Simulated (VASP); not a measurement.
# GaN in VASP: single point with PBE+D3(BJ)

Aim: the single point of GaN with PBE+D3(BJ).

Everything below comes from runs of VASP 6.6.1. Logs are shortened: lines on timing, memory, paths and dates and some standing lists are left out, and cuts for length are marked.

### Step 1. The cell of the first run

The cell holds a slab with vacuum, 2 atoms: a = 3.259 Å, b = 3.259 Å, c = 21.320 Å, α = 90.00°, β = 90.00°, γ = 120.00°.

### Step 2. Single point, PBE+D3(BJ)

INCAR reads:

```
SYSTEM = GaN
  PREC = Accurate
  ENCUT = 520
  EDIFF = 1E-6
  ISMEAR = 0
  SIGMA = 0.04
  LREAL = .False.
  LASPH = .True.
  NELM = 120
  ALGO = Normal
  ISIF = 2
  LWAVE = .False.
  LCHARG = .False.
  LDIPOL = .True.
  IDIPOL = 3
  DIPOL = 0.5 0.5 0.645
  GGA = PE
  IVDW = 12
  NBANDS = 16
  GGA_COMPAT = .False.
  NELMDL = -8
```

KPOINTS reads:

```
Automatic mesh
0
Gamma
  12 12 1
  0 0 0
```

POSCAR reads:

```
GaN
1.0
    3.2591236562      0.0000000000      0.0000000000
   -1.6295618281      2.8224838803      0.0000000000
    0.0000000000      0.0000000000     21.3200000000
Ga N
1 1
Direct
    0.0000000000      0.0000000000      0.6444535814
    0.3333333333      0.6666666667      0.6465228347
```

Potentials or basis: VASP PAW PBE potentials, release 64 (Ga_d, N).

Started as:

```
$ cat potpaw_PBE.64/Ga_d/POTCAR potpaw_PBE.64/N/POTCAR > POTCAR
$ mpirun -np 1 vasp_std > vasp.out
```

OUTCAR:

```text
SYSTEM = GaN
   PREC = Accurate
   ENCUT = 520
   EDIFF = 1E-6
   ISMEAR = 0
   LREAL = .False.
   LASPH = .True.
   NELM = 120
   ISIF = 2
   GGA = PE
   IVDW = 12
   NELMDL = -8
 IVDW          = 12

 ion  position               nearest neighbor table
   1  0.000  0.000  0.644-   2 1.88   2 1.88   2 1.88
   2  0.333  0.667  0.647-   1 1.88   1 1.88   1 1.88

  LATTYP: Found a hexagonal cell.
 ALAT       =     3.2591236562
 C/A-ratio  =     6.5416358043

  Lattice vectors:

 A1 = (   3.2591236562,   0.0000000000,   0.0000000000)
 A2 = (  -1.6295618281,   2.8224838803,   0.0000000000)
 A3 = (   0.0000000000,   0.0000000000,  21.3200000000)

Analysis of symmetry for initial positions (statically):
=====================================================================
 Subroutine PRICEL returns:
 Original cell was already a primitive cell.

 Routine SETGRP: Setting up the symmetry group for a
 hexagonal supercell.

 Subroutine GETGRP returns: Found  6 space group operations
 (whereof  6 operations were pure point group operations)
 out of a pool of 24 trial point group operations.

The static configuration has the point symmetry C_3v.

Analysis of symmetry for dynamics (positions and initial velocities):
=====================================================================
 Subroutine PRICEL returns:
 Original cell was already a primitive cell.

 Routine SETGRP: Setting up the symmetry group for a
 hexagonal supercell.

 Subroutine GETGRP returns: Found  6 space group operations
 (whereof  6 operations were pure point group operations)
 out of a pool of 24 trial point group operations.

The dynamic configuration has the point symmetry C_3v.

 Subroutine INISYM returns: Found  6 space group operations
 (whereof  6 operations are pure point group operations),
 and found     1 'primitive' translations

----------------------------------------------------------------------------------------

                                     Primitive cell

  volume of cell :     196.1189

  direct lattice vectors                    reciprocal lattice vectors
     3.259123656  0.000000000  0.000000000     0.306830948  0.177148930  0.000000000
    -1.629561828  2.822483880  0.000000000     0.000000000  0.354297860  0.000000000
     0.000000000  0.000000000 21.320000000     0.000000000  0.000000000  0.046904315

  length of vectors
     3.259123656  3.259123656 21.320000000     0.354297860  0.354297860  0.046904315

  position of ions in fractional coordinates (direct lattice)
     0.000000000  0.000000000  0.644453581
     0.333333333  0.666666667  0.646522835

  ion indices of the primitive-cell ions
   primitive index   ion index
                 1           1
                 2           2

----------------------------------------------------------------------------------------

 KPOINTS: Automatic mesh

Automatic generation of k-mesh.
 Grid dimensions read from file:
 generate k-points for:   12   12    1

 Generating k-lattice:

  Cartesian coordinates                     Fractional coordinates (reciprocal lattice)
     0.025569246  0.014762411  0.000000000     0.083333333  0.000000000  0.000000000
     0.000000000  0.029524822  0.000000000     0.000000000  0.083333333  0.000000000
     0.000000000  0.000000000  0.046904315     0.000000000  0.000000000  1.000000000

  Length of vectors
     0.029524822  0.029524822  0.046904315

  Shift w.r.t. Gamma in fractional coordinates (k-lattice)
     0.000000000  0.000000000  0.000000000

 Subroutine IBZKPT returns following result:
 ===========================================

 Found     19 irreducible k-points:

 Following reciprocal coordinates:
            Coordinates               Weight
  0.000000  0.000000  0.000000      1.000000
  0.083333  0.000000  0.000000      6.000000
  0.166667 -0.000000  0.000000      6.000000
  0.250000  0.000000  0.000000      6.000000
  0.333333  0.000000  0.000000      6.000000
  0.416667 -0.000000  0.000000      6.000000
[... 11 lines left out ...]
  0.333333  0.250000  0.000000     12.000000
  0.333333  0.333333  0.000000      2.000000
   k-points           NKPTS =     19   k-points in BZ     NKDIM =     19   number of bands    NBANDS=     16
   number of dos      NEDOS =    301   number of ions     NIONS =      2
   total plane-waves  NPLWV =  92160
   dimension x,y,z NGX =    24 NGY =   24 NGZ =  160
   dimension x,y,z NGXF=    48 NGYF=   48 NGZF=  320
   ions per type =               1   1
   NGX,Y,Z   is equivalent  to a cutoff of  12.24, 12.24, 12.48 a.u.
   NGXF,Y,Z  is equivalent  to a cutoff of  24.48, 24.48, 24.95 a.u.
 SYSTEM =  GaN
   PREC   = accura    normal or accurate (medium, high low for compatibility)
   ISTART =      0    job   : 0-new  1-cont  2-samecut
   ICHARG =      2    charge: 1-file 2-atom 10-const
   ISPIN  =      1    spin polarized calculation?
   LNONCOLLINEAR =      F non collinear calculations
   LSORBIT =      F    spin-orbit coupling
   LASPH  =      T    aspherical Exc in radial PAW
   ENCUT  =  520.0 eV  38.22 Ry    6.18 a.u.   6.06  6.06 39.64*2*pi/ulx,y,z
   NELM   =    120;   NELMIN=  2; NELMDL= -8     # of ELM steps
   EDIFF  = 0.1E-05   stopping-criterion for ELM
   LREAL  =      F    real-space projection
[... 7 lines left out ...]
   TEBEG  =    0.0;   TEEND  =   0.0 temperature during run
   PSTRESS=    0.0 pullay stress
   NELECT =      18.0000    total number of electrons
   NUPDOWN=      -1.0000    fix difference up-down
   EMIN   =  10.00;   EMAX   =-10.00  energy-range for DOS
   EFERMI =   0.00;   METHOD = LEGACY
   ISMEAR =     0;   SIGMA  =   0.04  broadening in eV -4-tet -1-fermi 0-gaus
   EFERMI_NEDOS =   21; number of points for ismear=-14 and -15
   IALGO  =     38    algorithm
   IMIX   =      4    mixing-type and parameters
     AMIX     =   0.40;   BMIX     =  1.00
     AMIX_MAG =   1.60;   BMIX_MAG =  1.00
  volume/ion in A,a.u.               =      98.06       661.74
  Fermi-wavevector in a.u.,A,eV,Ry     =   0.738458  1.395483  7.419533  0.545320
  Thomas-Fermi vector in A             =   1.832385
   LORBIT       =      0    0 simple, 1 ext, 2 COOP (PROOUT), +10 PAW based schemes
   GGA     = PE    functional components
   LHFCALC =     F    Hartree Fock is set to
   AEXX    =    0.0000 exact exchange contribution
   IVDW    =    12    specifies the selected vdW correction
   LEPSILON=     F    determine dielectric tensor
   LRPA    =     F    only Hartree local field effects (RPA)
 non-spin polarized calculation
 Gauss-broadening in eV      SIGMA  =   0.04
  energy-cutoff  :      520.00
  volume of cell :      196.12
 maximum number of plane-waves:      5358
   NGX = 13   NGY = 13   NGZ = 79

 dipolmoment           0.000000      0.000000     -0.000000 electrons x Angstroem

 number of electron      18.0000000 magnetization

 dipolmoment           0.000000      0.000000      0.012698 electrons x Angstroem

 Free energy of the ion-electron system (eV)
  ---------------------------------------------------
  ext. energy  EPLUGINS =         0.00000000
  ---------------------------------------------------
  free energy    TOTEN  =       -11.42805247 eV

  energy without entropy =      -11.42805247  energy(sigma->0) =      -11.42805247

 E-fermi :  -3.9035     XC(G=0):  -2.0502

 val. band max:       -4.1101683660   @ k =   0.3333   0.3333   0.0000
 cond. band min:      -2.2260872903   @ k =   0.0000   0.0000   0.0000
 fundamental gap:      1.8840810757
 Fermi energy:        -3.9034625056

 k-point     1 :       0.0000    0.0000    0.0000
  band No.  band energies     occupation
      1     -19.2094      2.00000
      2     -17.5315      2.00000
      3     -17.5315      2.00000
      4     -17.3487      2.00000
      5     -17.3487      2.00000
      6     -16.6453      2.00000
[... 8 lines left out ...]
     15       2.8904      0.00000
     16       3.2605      0.00000

 k-point     2 :       0.0833    0.0000    0.0000
  band No.  band energies     occupation
      1     -19.1626      2.00000
      2     -17.5369      2.00000
      3     -17.5146      2.00000
      4     -17.3559      2.00000
      5     -17.3497      2.00000
      6     -16.6050      2.00000
[... 8 lines left out ...]
     15       3.0351      0.00000
     16       3.3234      0.00000

 k-point     3 :       0.1667   -0.0000    0.0000
  band No.  band energies     occupation
      1     -19.0396      2.00000
      2     -17.5458      2.00000
      3     -17.4678      2.00000
      4     -17.3752      2.00000
      5     -17.3524      2.00000
      6     -16.4794      2.00000
[... 8 lines left out ...]
     15       3.4380      0.00000
     16       3.5146      0.00000

 k-point     4 :       0.2500    0.0000    0.0000
  band No.  band energies     occupation
      1     -18.8873      2.00000
      2     -17.5445      2.00000
      3     -17.4033      2.00000
      4     -17.4010      2.00000
      5     -17.3552      2.00000
      6     -16.2578      2.00000
[... 8 lines left out ...]
     15       3.8523      0.00000
     16       3.9550      0.00000
[... 229 lines left out ...]
 k-point    17 :       0.2500    0.2500    0.0000
  band No.  band energies     occupation
      1     -18.6360      2.00000
      2     -17.5479      2.00000
      3     -17.4351      2.00000
      4     -17.3819      2.00000
      5     -17.2835      2.00000
      6     -15.4685      2.00000
[... 8 lines left out ...]
     15       5.2634      0.00000
     16       5.5188      0.00000

 k-point    18 :       0.3333    0.2500    0.0000
  band No.  band energies     occupation
      1     -18.5974      2.00000
      2     -17.5447      2.00000
      3     -17.4383      2.00000
      4     -17.3890      2.00000
      5     -17.2722      2.00000
      6     -15.2430      2.00000
[... 8 lines left out ...]
     15       6.2033      0.00000
     16       6.2556      0.00000

 k-point    19 :       0.3333    0.3333    0.0000
  band No.  band energies     occupation
      1     -18.5802      2.00000
      2     -17.5488      2.00000
      3     -17.4361      2.00000
      4     -17.3950      2.00000
      5     -17.2715      2.00000
      6     -15.1517      2.00000
[... 8 lines left out ...]
     15       6.8767      0.00000
     16       7.1291      0.00000

------------------------ aborting loop because EDIFF is reached ----------------------------------------

 vacuum level on the upper side and lower side of the slab       (xc-potential included)        -0.041        -0.286

 Edisp (eV)   -0.17106

 E8    (eV) :    -0.0727

  FORCE on cell =-STRESS in cart. coord.  units (eV):
  Direction    XX          YY          ZZ          XY          YZ          ZX
  --------------------------------------------------------------------------------------
  -------------------------------------------------------------------------------------
  Total      -1.72330    -1.72330    -0.02043    -0.00000     0.00000    -0.00000
  in kB     -14.07838   -14.07838    -0.16692    -0.00000     0.00000    -0.00000
  external pressure =       -9.44 kB  Pullay stress =        0.00 kB

 VOLUME and BASIS-vectors are now :
 -----------------------------------------------------------------------------
  energy-cutoff  :      520.00
  volume of cell :      196.12
      direct lattice vectors                 reciprocal lattice vectors
     3.259123656  0.000000000  0.000000000     0.306830948  0.177148930  0.000000000
    -1.629561828  2.822483880  0.000000000     0.000000000  0.354297860  0.000000000
     0.000000000  0.000000000 21.320000000     0.000000000  0.000000000  0.046904315

 POSITION                                       TOTAL-FORCE (eV/Angst)
 -----------------------------------------------------------------------------------
      0.00000      0.00000     13.73975         0.000000     -0.000000      0.162985
     -0.00000      1.88166     13.78387        -0.000000      0.000000     -0.162985
 -----------------------------------------------------------------------------------
    total drift:                                0.000005     -0.000001     -0.001287

  FREE ENERGIE OF THE ION-ELECTRON SYSTEM (eV)
  ---------------------------------------------------
  free  energy   TOTEN  =       -11.5991110434 eV

  energy  without entropy=      -11.5991110434  energy(sigma->0) =      -11.59911104

 vacuum level on the upper side and lower side of the slab         1.190         0.941
```

Run time: 2.3 min. Hardware: 1 thread of Intel Xeon 8481C, shared host; peak memory 0.31 GiB.

Results:

```yaml
Free_energy: -11.5991 eV
Largest_force: 0.163 eV/Å
Band_gap_on_the_k_mesh: 1.88 eV (least direct gap 2.29 eV)
Dispersion_energy_per_atom: -0.086 eV
```

Forces in eV/Å, atoms in the order of the input:
```
Ga   0.000  0.000  0.163
N    0.000  0.000 -0.163
```

Levels at points of the mesh, in eV from the valence-band top:
| k point | band 5 | band 6 | band 7 | band 8 | band 9 | band 10 | band 11 | band 12 | band 13 | band 14 |
| --- | --- | --- | --- | --- | --- | --- | --- | --- | --- | --- |
| (0.00, 0.00, 0.00) | -13.24 | -12.54 | -2.44 | -0.41 | -0.41 | 1.88 | 4.73 | 5.11 | 5.56 | 6.01 |
| (0.50, 0.00, 0.00) | -13.15 | -11.37 | -5.99 | -2.07 | -0.32 | 4.60 | 4.95 | 8.08 | 9.06 | 9.42 |
